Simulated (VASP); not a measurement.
# TaN (Fm-3m) in VASP: single point with r2SCAN+rVV10

Aim: the single point of TaN with r2SCAN+rVV10.

Program: VASP 6.6.1. These are calculated values, not measurements. Logs are shortened: lines on timing, memory, paths and dates and some standing lists are left out, and cuts for length are marked.

## (1) The cell of the first run

The structure is cubic, space group Fm-3m (No. 225). The conventional cell has a = 4.387 Å, b = 4.387 Å, c = 4.387 Å, α = 90.00°, β = 90.00°, γ = 90.00°. Within 2.9 Å of Ta (site symmetry m-3m) lie 6 N at 2.19 Å. Within 2.9 Å of N (site symmetry m-3m) lie 6 Ta at 2.19 Å.

## (2) Single point, r2SCAN+rVV10

POSCAR

```
TaN
1.0
    0.0000000000      2.1934857711      2.1934857711
    2.1934857711      0.0000000000      2.1934857711
    2.1934857711      2.1934857711      0.0000000000
Ta N
1 1
Direct
    0.0000000000      0.0000000000      0.0000000000
    0.5000000000      0.5000000000      0.5000000000
```

INCAR.step1

```
SYSTEM = TaN
PREC = Accurate
ENCUT = 770
ISMEAR = 0
SIGMA = 0.1
LREAL = .False.
LASPH = .True.
NELM = 120
NBANDS = 16
GGA = PE
ALGO = Normal
EDIFF = 1E-5
LWAVE = .True.
LCHARG = .False.
GGA_COMPAT = .False.
```

INCAR.step2

```
SYSTEM = TaN
PREC = Accurate
ENCUT = 770
EDIFF = 1E-6
ISMEAR = 0
SIGMA = 0.1
LREAL = .False.
LASPH = .True.
NELM = 120
ALGO = Normal
ISIF = 2
LWAVE = .False.
LCHARG = .True.
METAGGA = R2SCAN
LMIXTAU = .True.
LUSE_VDW = .True.
IVDW_NL = 2
BPARAM = 11.95
CPARAM = 0.0093
LELF = .True.
LVHAR = .True.
NBANDS = 16
ISTART = 1
GGA_COMPAT = .False.
```

KPOINTS

```
regular mesh
0
Gamma
  16 16 16
  0 0 0
```

Potentials or basis: VASP PAW PBE potentials, release 64 (Ta_sv_GW, N).

The run is started by

```sh
$ cat potpaw_PBE.64/Ta_sv_GW/POTCAR potpaw_PBE.64/N/POTCAR > POTCAR
$ cp INCAR.step1 INCAR
$ mpirun -np 1 vasp_std > vasp.out
$ cp INCAR.step2 INCAR
$ mpirun -np 1 vasp_std > vasp.out
```

OUTCAR:

```text
SYSTEM = TaN
   PREC = Accurate
   ENCUT = 770
   EDIFF = 1E-6
   ISMEAR = 0
   LREAL = .False.
   LASPH = .True.
   NELM = 120
   ISIF = 2
   METAGGA = R2SCAN
   IVDW_NL = 2
   BPARAM = 11.95
   ISTART = 1

 ion  position               nearest neighbor table
   1  0.000  0.000  0.000-   2 2.19   2 2.19   2 2.19   2 2.19   2 2.19   2 2.19
   2  0.500  0.500  0.500-   1 2.19   1 2.19   1 2.19   1 2.19   1 2.19   1 2.19

  LATTYP: Found a face centered cubic cell.
 ALAT       =     4.3869715422

  Lattice vectors:

 A1 = (   0.0000000000,   2.1934857711,   2.1934857711)
 A2 = (   2.1934857711,   0.0000000000,   2.1934857711)
 A3 = (   2.1934857711,   2.1934857711,   0.0000000000)

Analysis of symmetry for initial positions (statically):
=====================================================================
 Subroutine PRICEL returns:
 Original cell was already a primitive cell.

 Routine SETGRP: Setting up the symmetry group for a
 face centered cubic supercell.

 Subroutine GETGRP returns: Found 48 space group operations
 (whereof 48 operations were pure point group operations)
 out of a pool of 48 trial point group operations.

The static configuration has the point symmetry O_h .

Analysis of symmetry for dynamics (positions and initial velocities):
=====================================================================
 Subroutine PRICEL returns:
 Original cell was already a primitive cell.

 Routine SETGRP: Setting up the symmetry group for a
 face centered cubic supercell.

 Subroutine GETGRP returns: Found 48 space group operations
 (whereof 48 operations were pure point group operations)
 out of a pool of 48 trial point group operations.

The dynamic configuration has the point symmetry O_h .

 Subroutine INISYM returns: Found 48 space group operations
 (whereof 48 operations are pure point group operations),
 and found     1 'primitive' translations

----------------------------------------------------------------------------------------

                                     Primitive cell

  volume of cell :      21.1074

  direct lattice vectors                    reciprocal lattice vectors
     0.000000000  2.193485771  2.193485771    -0.227947683  0.227947683  0.227947683
     2.193485771  0.000000000  2.193485771     0.227947683 -0.227947683  0.227947683
     2.193485771  2.193485771  0.000000000     0.227947683  0.227947683 -0.227947683

  length of vectors
     3.102057326  3.102057326  3.102057326     0.394816969  0.394816969  0.394816969

[... 81 lines left out ...]
   LREAL  =      F    real-space projection
   EDIFFG = 0.1E-04   stopping-criterion for IOM
   NSW    =      0    number of steps for IOM
   IBRION =     -1    ionic relax: 0-MD 1-quasi-New 2-CG
   NFREE  =      0    steps in history (QN), initial steepest desc. (CG)
   ISIF   =      2    stress and relaxation
   ISYM   =      2    0-nonsym 1-usesym 2-fastsym
   POTIM  = 0.5000    time-step for ionic-motion
   TEBEG  =    0.0;   TEEND  =   0.0 temperature during run
   PSTRESS=    0.0 pullay stress
   NELECT =      18.0000    total number of electrons
   NUPDOWN=      -1.0000    fix difference up-down
   EMIN   =  10.00;   EMAX   =-10.00  energy-range for DOS
   EFERMI =   0.00;   METHOD = LEGACY
   ISMEAR =     0;   SIGMA  =   0.10  broadening in eV -4-tet -1-fermi 0-gaus
   EFERMI_NEDOS =   21; number of points for ismear=-14 and -15
   IALGO  =     38    algorithm
   IMIX   =      4    mixing-type and parameters
     AMIX     =   0.40;   BMIX     =  1.00
     AMIX_MAG =   1.60;   BMIX_MAG =  1.00
  volume/ion in A,a.u.               =      10.55        71.22
  Fermi-wavevector in a.u.,A,eV,Ry     =   1.552462  2.933727 32.791902  2.410137
  Thomas-Fermi vector in A             =   2.656833
   LORBIT       =      0    0 simple, 1 ext, 2 COOP (PROOUT), +10 PAW based schemes
   METAGGA = R2SCAN    functional components
   LHFCALC =     F    Hartree Fock is set to
   AEXX    =    0.0000 exact exchange contribution
   IVDW_NL    =     2    kernel type
   BPARAM     =11.9500
   IVDW    =     0    specifies the selected vdW correction
   LEPSILON=     F    determine dielectric tensor
   LRPA    =     F    only Hartree local field effects (RPA)
 non-spin polarized calculation
 Gauss-broadening in eV      SIGMA  =   0.10
  energy-cutoff  :      770.00
  volume of cell :       21.11
 maximum number of plane-waves:      1037
   NGX = 13   NGY = 13   NGZ = 13

 number of electron      18.0000000 magnetization

 Free energy of the ion-electron system (eV)
  ---------------------------------------------------
  ext. energy  EPLUGINS =         0.00000000
  ---------------------------------------------------
  free energy    TOTEN  =       -61.79061313 eV

  energy without entropy =      -61.78515532  energy(sigma->0) =      -61.78788423

 E-fermi :  13.9658     XC(G=0): -14.8394

 val. band max:       13.9635304756   @ k =  -0.3125   0.3125   0.1250
 cond. band min:      13.9784085001   @ k =  -0.3125   0.3125   0.0625
 fundamental gap:      0.0148780245
 Fermi energy:        13.9658480711

 k-point     1 :       0.0000    0.0000    0.0000
  band No.  band energies     occupation
      1     -57.6457      2.00000
      2     -23.1257      2.00000
      3     -23.1257      2.00000
      4     -23.1257      2.00000
      5      -6.0889      2.00000
      6       9.8003      2.00000
[... 433 lines left out ...]
      3     -23.1488      2.00000
      4     -23.1276      2.00000
      5      -5.8360      2.00000
      6       8.5814      2.00000
[... 8 lines left out ...]
     15      24.3999      0.00000
     16      35.8215      0.00000

 [... further k-points ...]

------------------------ aborting loop because EDIFF is reached ----------------------------------------

  FORCE on cell =-STRESS in cart. coord.  units (eV):
  Direction    XX          YY          ZZ          XY          YZ          ZX
  --------------------------------------------------------------------------------------
  -------------------------------------------------------------------------------------
  Total        0.0648560      0.0648560      0.0648560      0.0000000     -0.0000000     -0.0000000
  in kB        4.9229625      4.9229625      4.9229625      0.0000000     -0.0000000     -0.0000000
  external PRESSURE =       4.9229625 kB  Pullay stress =       0.0000000 kB

 VOLUME and BASIS-vectors are now :
 -----------------------------------------------------------------------------
  energy-cutoff  :      770.00
  volume of cell :       21.11
      direct lattice vectors                 reciprocal lattice vectors
     0.000000000  2.193485771  2.193485771    -0.227947683  0.227947683  0.227947683
     2.193485771  0.000000000  2.193485771     0.227947683 -0.227947683  0.227947683
     2.193485771  2.193485771  0.000000000     0.227947683  0.227947683 -0.227947683

 POSITION                                       TOTAL-FORCE (eV/Angst)
 -----------------------------------------------------------------------------------
      0.00000      0.00000      0.00000        -0.000000      0.000000     -0.000000
      2.19349      2.19349      2.19349         0.000000     -0.000000      0.000000
 -----------------------------------------------------------------------------------
    total drift:                                0.000000      0.000000      0.000000

  FREE ENERGIE OF THE ION-ELECTRON SYSTEM (eV)
  ---------------------------------------------------
  free  energy   TOTEN  =       -61.7906131333 eV

  energy  without entropy=      -61.7851553169  energy(sigma->0) =      -61.78788423
```

Run time: 4.6 min. Hardware: 1 thread of Intel Xeon Platinum 8259CL at 2.50GHz (Skylake/Cascade Lake), shared host; peak memory 0.34 GiB.

Results:

```yaml
Free_energy: -61.7906 eV
Pressure: 0.5 GPa
Band_gap_on_the_k_mesh: zero (bands 9 and 10 overlap by 4.14 eV)
```

Caveat: the PAW data sets were made with another functional, which shifts forces and pressure a little; spin-orbit coupling is left out, which moves the levels of the heavy elements.
